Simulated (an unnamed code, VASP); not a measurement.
## Mg2Ge2N in VASP and in the unnamed code

INCAR

```
SYSTEM = Mg2Ge2N
ALGO = Normal
EDIFF = 1E-6
EDIFFG = -0.01
ENCUT = 600
GGA = PE
IBRION = 2
ISIF = 3
ISMEAR = 0
LASPH = .True.
LCHARG = .False.
LREAL = .False.
LWAVE = .False.
NELM = 100
NSW = 100
PREC = Accurate
SIGMA = 0.1
```

KPOINTS

```
k-points
0
Gamma
  12 12 6
  0 0 0
```

POSCAR

```
Mg2Ge2N
1.0
    4.3177731903      0.0000000000      0.0000000000
   -2.1588865951      3.7393012705      0.0000000000
    0.0000000000      0.0000000000      7.7445290546
Mg Ge N
2 2 1
Direct
    0.0000000000      0.0000000000      0.7553148438
    0.0000000000      0.0000000000      0.2446851562
    0.3333333333      0.6666666667      0.5000000000
    0.6666666667      0.3333333333      0.5000000000
    0.0000000000      0.0000000000      0.0000000000
```

Input for the unnamed code:

```yaml
crystal:
  lattice:
    - [4.3177731903, 0.0, 0.0]
    - [-2.1588865951, 3.7393012705, 0.0]
    - [0.0, 0.0, 7.7445290546]
  atoms:
    - { symbol: Mg, position: [0.0, 0.0, 0.7553148438] }
    - { symbol: Mg, position: [0.0, 0.0, 0.2446851562] }
    - { symbol: Ge, position: [0.3333333333, 0.6666666667, 0.5] }
    - { symbol: Ge, position: [0.6666666667, 0.3333333333, 0.5] }
    - { symbol: "N", position: [0.0, 0.0, 0.0] }
basis:
  ecutwfc: 420
kpoints:
  mp_grid: { grid: [12, 12, 6] }
hamiltonian:
  xc: pbe
scf:
  occupations: { method: gaussian, width: 0.1 }
output:
  forces: true
  stress: true
  eigenvalues: true
  write_density: true
  write_potential: true
  elf: true
  volumetric_format: npy
relax:
  adjacent_minimum: "off"
  f_tol: 0.01
  max_steps: 80
  cell: { stress_tol: 0.05 }
```

Alike in both runs: task relaxation of cell and atoms; functional PBE; k mesh 12 × 12 × 6; occupations gaussian, width 0.1 eV; no spin polarisation.

|  | VASP | unnamed code |
| --- | --- | --- |
| version | VASP 6.6.1 | unnamed code |
| potentials or method | VASP PAW PBE potentials, release 64 (Mg, Ge_d, N) | scalar-relativistic, plane waves, PAW |
| plane-wave cutoff (eV) | 600 | 420 |
| valence electrons in the cell | 37 | 53 |

|  | VASP | unnamed code | unnamed code less VASP |
| --- | --- | --- | --- |
| gap on the k mesh at the Fermi level, each at its own relaxed structure (eV) | none | none | - |
| relaxed volume (Å³/atom) | 25.15 | 25.18 | +0.027 |
| relaxed length of the cell vector where the two differ most in proportion (Å) | 7.494 | 7.507 | +0.0130 |

A gap of «none» marks a metal or a gap that the smearing closes. VASP's potentials hold 37 valence electrons a cell and the unnamed code's 53, so a difference there can come from the potentials and not from the codes.

Run times:

|  | VASP | unnamed code |
| --- | --- | --- |
| wall time | not given | 146 s |
| run on | 1 core | 1 thread |
| processor | Intel Xeon 6975P-C (Granite Rapids) | Intel Xeon at 2.7 GHz |
| launch command | `mpirun -np 1 vasp_std > vasp.out` | `dft run input.yaml --threads 1 --pin off --max-ram 2560MiB --backend cpu --events-out ev --progress --plain --runs-dir out` |

Each run was timed once on a shared host, so it is rough. The unnamed code's time covers its whole relaxation, of 6 steps. The unnamed code was a development build.
